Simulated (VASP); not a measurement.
Input of a VASP 6.6.1 run:

INCAR

```
PREC = Accurate
ENCUT = 520
EDIFF = 1E-6
ISMEAR = -1
SIGMA = 0.02
LREAL = F
LASPH = T
NELM = 80
ALGO = Normal
ISIF = 2
LWAVE = F
LCHARG = F
LDIPOL = T
IDIPOL = 3
DIPOL = 0.5 0.5 0.500
GGA = PE
IBRION = 2
NSW = 60
EDIFFG = -0.01
KPAR = 4
```

KPOINTS

```
Automatic mesh
0
Gamma
  6 5 1
```

Contents of POSCAR:

```
InP
1.0
    4.2139839895      0.0000000000      0.0000000000
    0.0000000000      5.9594733095      0.0000000000
    0.0000000000      0.0000000000     22.3210000000
In P
4 4
Direct
    0.0000000000      0.8750000000      0.3584074194
    0.5000000000      0.3750000000      0.4528024727
    0.0000000000      0.8750000000      0.5471975267
    0.5000000000      0.3750000000      0.6415925806
    0.5000000000      0.6250000000      0.3584074194
    0.0000000000      0.1250000000      0.4528024727
    0.5000000000      0.6250000000      0.5471975267
    0.0000000000      0.1250000000      0.6415925806
```

Potentials or basis: VASP PAW PBE potentials, release 64 (In_d, P).

Launch:

```sh
$ cat potpaw_PBE.64/In_d/POTCAR potpaw_PBE.64/P/POTCAR > POTCAR
$ mpirun -np 4 vasp_std > vasp.out
```

**Question.** Estimate the energy gained by relaxing.

**Answer.** 139.1 meV/atom.

**Question.** What does it give for the band gap on the k mesh?

**Answer.** 1.22 eV.

Step by step:
| step | energy change (eV) | largest force (eV/Å) | pressure (GPa) |
| --- | --- | --- | --- |
| 1 | 0.0000 | 1.3872 | -0.40 |
| 2 | -0.2863 | 1.1464 | -0.35 |
| 3 | -0.6850 | 0.9721 | -0.17 |
| 4 | -0.9252 | 0.5263 | -0.32 |
| 5 | -1.0442 | 0.5068 | -0.48 |
| 6 | -1.0800 | 0.2300 | -0.48 |
| 7 | -1.0800 | 0.2276 | -0.47 |
| 8 | -1.0917 | 0.1195 | -0.46 |
| 9 | -1.0958 | 0.2093 | -0.44 |
| 10 | -1.1043 | 0.1452 | -0.37 |
| 11 | -1.1103 | 0.0706 | -0.26 |
| 12 | -1.1105 | 0.0683 | -0.23 |
| 13 | -1.1121 | 0.0265 | -0.23 |
| 14 | -1.1123 | 0.0332 | -0.22 |
| 15 | -1.1125 | 0.0171 | -0.22 |
| 16 | -1.1126 | 0.0178 | -0.22 |
| 17 | -1.1125 | 0.0348 | -0.23 |
| 18 | -1.1126 | 0.0222 | -0.22 |
| 19 | -1.1127 | 0.0110 | -0.24 |
| 20 | -1.1127 | 0.0119 | -0.24 |
| 21 | -1.1128 | 0.0072 | -0.25 |

Caveat: spin-orbit coupling is left out, which moves the levels of the heavy elements.

The PBE relaxation behind this (8 atoms in its input) took 30 min of wall time on 4 MPI ranks of Intel Xeon Platinum 8175M (Skylake/Cascade Lake). The host was shared with other jobs, which can slow a run.
